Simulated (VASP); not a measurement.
# HBr (P1) in VASP: single point with r2SCAN+D3(BJ)

Aim: the single point of HBr with r2SCAN+D3(BJ).

All numbers are computed with VASP 6.6.1; they aren't measurements. Logs are shortened: lines on timing, memory, paths and dates and some standing lists are left out, and cuts for length are marked.

## (1) The cell of the first run

The typed cell holds 4 atoms: a = 3.985 Å, b = 4.255 Å, c = 5.697 Å, α = 92.33°, β = 89.28°, γ = 89.36°.

## (2) Single point, r2SCAN+D3(BJ)

The input, POSCAR:

```
HBr
1.0
   -2.8010503300      0.0255526300      2.8338341300
    2.9916105000     -0.0840672700      3.0243953100
   -0.1096188800      5.6952350000     -0.0585146400
H Br
2 2
Direct
    0.9802650000      0.9834370000      0.0266060000
    0.5199830000      0.5177500000      0.5163820000
    0.9700670000      0.9875110000      0.5170620000
    0.4774500000      0.5044030000      0.0056970000
```

The input, INCAR.step1:

```
PREC     = Accurate       # precision mode
ENCUT    = 550            # plane-wave cutoff, eV
ISMEAR   = 1              # smearing method
SIGMA    = 0.0713         # smearing width, eV
LREAL    = False          # projectors in reciprocal space
LASPH    = True           # aspherical terms in the spheres
NELM     = 120            # most SCF steps
NBANDS   = 16             # bands
GGA      = PE             # functional
ALGO     = Normal         # electronic algorithm
EDIFF    = 1E-5           # SCF threshold, eV
LWAVE    = True           # write WAVECAR
LCHARG   = False          # write CHGCAR
GGA_COMPAT= False
```

The input, INCAR.step2:

```
PREC     = Accurate       # precision mode
ENCUT    = 550            # plane-wave cutoff, eV
EDIFF    = 1E-6           # SCF threshold, eV
ISMEAR   = 1              # smearing method
SIGMA    = 0.0713         # smearing width, eV
LREAL    = False          # projectors in reciprocal space
LASPH    = True           # aspherical terms in the spheres
NELM     = 120            # most SCF steps
ALGO     = Normal         # electronic algorithm
ISIF     = 2              # what is computed and relaxed
LWAVE    = False          # write WAVECAR
LCHARG   = False          # write CHGCAR
METAGGA  = R2SCAN         # meta-GGA
LMIXTAU  = True         
IVDW     = 12             # dispersion correction
VDW_S6   = 1.0          
VDW_S8   = 0.78981345   
VDW_A1   = 0.49484001   
VDW_A2   = 5.73083694   
NBANDS   = 16             # bands
ISTART   = 1            
GGA_COMPAT= False
```

The input, KPOINTS:

```
Automatic mesh
0
Gamma
  5 4 3
```

Potentials or basis: VASP PAW PBE potentials, release 64 (H, Br).

Started as:

```console
cat potpaw_PBE.64/H/POTCAR potpaw_PBE.64/Br/POTCAR > POTCAR
cp INCAR.step1 INCAR
mpirun -np 1 vasp_std > vasp.out
cp INCAR.step2 INCAR
mpirun -np 1 vasp_std > vasp.out
```

OUTCAR:

```text
PREC = Accurate
   ENCUT = 550
   EDIFF = 1E-6
   ISMEAR = 1
   LREAL = False
   LASPH = True
   NELM = 120
   ISIF = 2
   METAGGA = R2SCAN
   IVDW = 12
   ISTART = 1
 IVDW          = 12

 ion  position               nearest neighbor table
   1  0.980  0.983  0.027-
   2  0.520  0.518  0.516-
   3  0.970  0.988  0.517-
   4  0.477  0.504  0.006-

  LATTYP: Found a triclinic cell.
 ALAT       =     5.8616200246
 B/A-ratio  =     0.6797803959
 C/A-ratio  =     1.7795030505
 COS(alpha) =     0.0021874094
 COS(beta)  =     0.6097710250
 COS(gamma) =     0.6878653653

  Lattice vectors:

 A1 = (   0.1905601700,  -0.0585146400,   5.8582294400)
 A2 = (  -2.8010503300,   0.0255526300,   2.8338341300)
 A3 = (   6.0928398800,  -5.8633695400,   6.1073052600)

Analysis of symmetry for initial positions (statically):
=====================================================================
 Subroutine PRICEL returns:
 Original cell was already a primitive cell.

 Routine SETGRP: Setting up the symmetry group for a
 triclinic supercell.

 Subroutine GETGRP returns: Found  1 space group operations
 (whereof  1 operations were pure point group operations)
 out of a pool of  2 trial point group operations.

The static configuration has the point symmetry C_1 .

Analysis of symmetry for dynamics (positions and initial velocities):
=====================================================================
 Subroutine PRICEL returns:
 Original cell was already a primitive cell.

 Routine SETGRP: Setting up the symmetry group for a
 triclinic supercell.

 Subroutine GETGRP returns: Found  1 space group operations
 (whereof  1 operations were pure point group operations)
 out of a pool of  2 trial point group operations.

The dynamic configuration has the point symmetry C_1 .

 Subroutine INISYM returns: Found  1 space group operations
 (whereof  1 operations are pure point group operations),
 and found     1 'primitive' translations

----------------------------------------------------------------------------------------

                                     Primitive cell

  volume of cell :      96.4859

  direct lattice vectors                    reciprocal lattice vectors
    -2.801050330  0.025552630  2.833834130    -0.178468893 -0.001621770  0.176489189
     2.991610500 -0.084067270  3.024395310     0.167287188  0.004918277  0.165307543
    -0.109618880  5.695235000 -0.058514640     0.003270054  0.175665255  0.001648253

  length of vectors
     3.984614381  4.254852251  5.696590381     0.251002410  0.235235577  0.175703420

  position of ions in fractional coordinates (direct lattice)
     0.980265000  0.983437000  0.026606000
     0.519983000  0.517750000  0.516382000
     0.970067000  0.987511000  0.517062000
     0.477450000  0.504403000  0.005697000

  ion indices of the primitive-cell ions
   primitive index   ion index
                 1           1
                 2           2
                 3           3
                 4           4

----------------------------------------------------------------------------------------

 KPOINTS: Automatic mesh

Automatic generation of k-mesh.
 Grid dimensions read from file:
 generate k-points for:    5    4    3

 Generating k-lattice:

  Cartesian coordinates                     Fractional coordinates (reciprocal lattice)
    -0.035693779 -0.000324354  0.035297838     0.200000000  0.000000000 -0.000000000
     0.041821797  0.001229569  0.041326886     0.000000000  0.250000000 -0.000000000
     0.001090018  0.058555085  0.000549418    -0.000000000  0.000000000  0.333333333

  Length of vectors
     0.050200482  0.058808894  0.058567807

  Shift w.r.t. Gamma in fractional coordinates (k-lattice)
     0.000000000  0.000000000  0.000000000

 Subroutine IBZKPT returns following result:
 ===========================================

 Found     31 irreducible k-points:

 Following reciprocal coordinates:
            Coordinates               Weight
  0.000000  0.000000  0.000000      1.000000
  0.200000 -0.000000  0.000000      2.000000
  0.400000  0.000000 -0.000000      2.000000
  0.000000  0.250000 -0.000000      2.000000
  0.200000  0.250000  0.000000      2.000000
  0.400000  0.250000  0.000000      2.000000
[... 16 lines left out ...]
  0.200000  0.500000  0.333333      2.000000
  0.400000  0.500000  0.333333      2.000000
 [... further k-points ...]
   k-points           NKPTS =     31   k-points in BZ     NKDIM =     31   number of bands    NBANDS=     16
   number of dos      NEDOS =    301   number of ions     NIONS =      4
   total plane-waves  NPLWV =  51840
   dimension x,y,z NGX =    30 NGY =   36 NGZ =   48
   dimension x,y,z NGXF=    60 NGYF=   72 NGZF=   96
   ions per type =               2   2
   NGX,Y,Z   is equivalent  to a cutoff of  12.52, 14.07, 14.01 a.u.
   NGXF,Y,Z  is equivalent  to a cutoff of  25.03, 28.13, 28.02 a.u.
 SYSTEM =  unknown system
   PREC   = accura    normal or accurate (medium, high low for compatibility)
   ISTART =      1    job   : 0-new  1-cont  2-samecut
   ICHARG =      0    charge: 1-file 2-atom 10-const
   ISPIN  =      1    spin polarized calculation?
   LNONCOLLINEAR =      F non collinear calculations
   LSORBIT =      F    spin-orbit coupling
   LASPH  =      T    aspherical Exc in radial PAW
   ENCUT  =  550.0 eV  40.42 Ry    6.36 a.u.   7.62  8.14 10.89*2*pi/ulx,y,z
   NELM   =    120;   NELMIN=  2; NELMDL=  0     # of ELM steps
   EDIFF  = 0.1E-05   stopping-criterion for ELM
   LREAL  =      F    real-space projection
   EDIFFG = 0.1E-04   stopping-criterion for IOM
   NSW    =      0    number of steps for IOM
   IBRION =     -1    ionic relax: 0-MD 1-quasi-New 2-CG
   NFREE  =      0    steps in history (QN), initial steepest desc. (CG)
   ISIF   =      2    stress and relaxation
   ISYM   =      2    0-nonsym 1-usesym 2-fastsym
   POTIM  = 0.5000    time-step for ionic-motion
   TEBEG  =    0.0;   TEEND  =   0.0 temperature during run
   PSTRESS=    0.0 pullay stress
   NELECT =      16.0000    total number of electrons
   NUPDOWN=      -1.0000    fix difference up-down
   EMIN   =  10.00;   EMAX   =-10.00  energy-range for DOS
   EFERMI =   0.00;   METHOD = LEGACY
   ISMEAR =     1;   SIGMA  =   0.07  broadening in eV -4-tet -1-fermi 0-gaus
   EFERMI_NEDOS =   21; number of points for ismear=-14 and -15
   IALGO  =     38    algorithm
   IMIX   =      4    mixing-type and parameters
     AMIX     =   0.40;   BMIX     =  1.00
     AMIX_MAG =   1.60;   BMIX_MAG =  1.00
  volume/ion in A,a.u.               =      24.12       162.78
  Fermi-wavevector in a.u.,A,eV,Ry     =   0.899415  1.699649 11.006405  0.808948
  Thomas-Fermi vector in A             =   2.022246
   LORBIT       =      0    0 simple, 1 ext, 2 COOP (PROOUT), +10 PAW based schemes
   METAGGA = R2SCAN    functional components
   LHFCALC =     F    Hartree Fock is set to
   AEXX    =    0.0000 exact exchange contribution
   IVDW    =    12    specifies the selected vdW correction
   LEPSILON=     F    determine dielectric tensor
   LRPA    =     F    only Hartree local field effects (RPA)
 non-spin polarized calculation
 Methfessel and Paxton  Order N= 1 SIGMA  =   0.07
  energy-cutoff  :      550.00
  volume of cell :       96.49
 maximum number of plane-waves:      2841
   NGX = 15   NGY = 17   NGZ = 21

 number of electron      16.0000001 magnetization

 Free energy of the ion-electron system (eV)
  ---------------------------------------------------
  ext. energy  EPLUGINS =         0.00000000
  ---------------------------------------------------
  free energy    TOTEN  =       -28.26383234 eV

  energy without entropy =      -28.26386166  energy(sigma->0) =      -28.26384211

 E-fermi :  -2.3606     XC(G=0):  -7.8857

 val. band max:       -2.4244653792   @ k =   0.0000  -0.2500   0.3333
 cond. band min:      -2.3594348106   @ k =   0.4000   0.5000  -0.0000
 fundamental gap:      0.0650305686
 Fermi energy:        -2.3606366910

 k-point     1 :       0.0000    0.0000    0.0000
  band No.  band energies     occupation
      1     -16.1752      2.00000
      2     -15.7189      2.00000
      3      -4.3075      2.00000
      4      -3.4206      2.00000
      5      -3.1727      2.00000
      6      -2.8231      2.00000
[... 8 lines left out ...]
     15      10.1153      0.00000
     16      10.3320      0.00000

 k-point     2 :       0.2000   -0.0000    0.0000
  band No.  band energies     occupation
      1     -16.0905      2.00000
      2     -15.7117      2.00000
      3      -4.2090      2.00000
      4      -4.0388      2.00000
      5      -3.8438      2.00000
      6      -3.1910      2.00000
[... 8 lines left out ...]
     15       9.5840      0.00000
     16       9.9132      0.00000

 k-point     3 :       0.4000    0.0000   -0.0000
  band No.  band energies     occupation
      1     -15.9098      2.00000
      2     -15.7398      2.00000
      3      -4.8781      2.00000
      4      -4.7368      2.00000
      5      -3.5998      2.00000
      6      -3.0010      2.00000
[... 8 lines left out ...]
     15       8.7644      0.00000
     16       9.0692      0.00000

 k-point     4 :       0.0000    0.2500   -0.0000
  band No.  band energies     occupation
      1     -16.0746      2.00000
      2     -15.7404      2.00000
      3      -4.5551      2.00000
      4      -4.2159      2.00000
      5      -4.0174      2.00000
      6      -2.8523      2.00000
[... 8 lines left out ...]
     15      10.0163      0.00000
     16      10.3214      0.00000
[... 324 lines left out ...]
 k-point    22 :       0.0000    0.5000    0.3333
  band No.  band energies     occupation
      1     -15.9085      2.00000
      2     -15.8114      2.00000
      3      -5.5294      2.00000
      4      -5.4265      2.00000
      5      -2.8065      2.00000
      6      -2.6576      2.00000
[... 8 lines left out ...]
     15       8.7899      0.00000
     16       8.9473      0.00000

 k-point    23 :       0.2000    0.5000    0.3333
  band No.  band energies     occupation
      1     -15.8639      2.00000
      2     -15.7722      2.00000
      3      -5.2686      2.00000
      4      -5.1608      2.00000
      5      -3.1736      2.00000
      6      -3.0415      2.00000
[... 8 lines left out ...]
     15       9.1639      0.00000
     16       9.4722      0.00000

 k-point    24 :       0.4000    0.5000    0.3333
  band No.  band energies     occupation
      1     -15.7907      2.00000
      2     -15.7057      2.00000
      3      -4.6394      2.00000
      4      -4.4786      2.00000
      5      -3.9077      2.00000
      6      -3.6775      2.00000
[... 8 lines left out ...]
     15       9.7115      0.00000
     16       9.8511      0.00000

 [... further k-points ...]

------------------------ aborting loop because EDIFF is reached ----------------------------------------

 Edisp (eV)   -0.23255

 E8    (eV) :    -0.0605

  FORCE on cell =-STRESS in cart. coord.  units (eV):
  Direction    XX          YY          ZZ          XY          YZ          ZX
  --------------------------------------------------------------------------------------
  -------------------------------------------------------------------------------------
  Total      -4.56164    -5.60744    -4.86331     0.28334     0.15884    -0.51606
  in kB     -75.74745   -93.11332   -80.75670     4.70498     2.63756    -8.56935
  external pressure =      -83.21 kB  Pullay stress =        0.00 kB

 VOLUME and BASIS-vectors are now :
 -----------------------------------------------------------------------------
  energy-cutoff  :      550.00
  volume of cell :       96.49
      direct lattice vectors                 reciprocal lattice vectors
    -2.801050330  0.025552630  2.833834130    -0.178468893 -0.001621770  0.176489189
     2.991610500 -0.084067270  3.024395310     0.167287188  0.004918277  0.165307543
    -0.109618880  5.695235000 -0.058514640     0.003270054  0.175665255  0.001648253

 POSITION                                       TOTAL-FORCE (eV/Angst)
 -----------------------------------------------------------------------------------
      0.19337      0.09390      5.75065        -0.281092      0.215323     -0.178512
      0.03580      2.91068      3.00921        -0.099839      0.270073      0.708552
      0.18036      2.88656      5.70538         0.118001     -0.293599     -0.681464
      0.17099      0.00224      2.87819         0.262930     -0.191796      0.151424
 -----------------------------------------------------------------------------------
    total drift:                               -0.000005     -0.000291      0.000337

  FREE ENERGIE OF THE ION-ELECTRON SYSTEM (eV)
  ---------------------------------------------------
  free  energy   TOTEN  =       -28.4963809487 eV

  energy  without entropy=      -28.4964102762  energy(sigma->0) =      -28.49639072
```

It took 3 min on 1 thread of Intel Xeon 8481C, shared host; peak memory 0.25 GiB.

What came out:

* Free energy: -28.4964 eV
* Pressure: -8.3 GPa
* Largest force: 0.765 eV/Å
* Band gap on the k mesh: zero (bands 8 and 9 overlap by 0.01 eV)
* Dispersion energy per atom: -0.058 eV

Forces in eV/Å, atoms in the order of the input:
```
H   -0.281  0.215 -0.179
H   -0.100  0.270  0.709
Br   0.118 -0.294 -0.681
Br   0.263 -0.192  0.151
```

Levels at points of the mesh, in eV from the Fermi level:
```
           k point  band 4  band 5  band 6  band 7  band 8  band 9  band 10  band 11  band 12  band 13
(0.00, 0.00, 0.00)   -1.06   -0.81   -0.46   -0.30   -0.15    0.04     0.14     8.90    10.73    11.50
(0.00, 0.50, 0.00)   -2.55   -1.09   -0.93   -0.23   -0.14    1.64     1.73     9.00     9.18    10.61
```

Caveat: the k points lie up to 0.37 Å⁻¹ apart; three body term missing; semilocal functionals underestimate gaps, and a narrow one can read as zero; the PAW data sets were made with another functional, which shifts forces and pressure a little.

The gap in the log of VASP goes by the Fermi energy; the results here count the filled bands.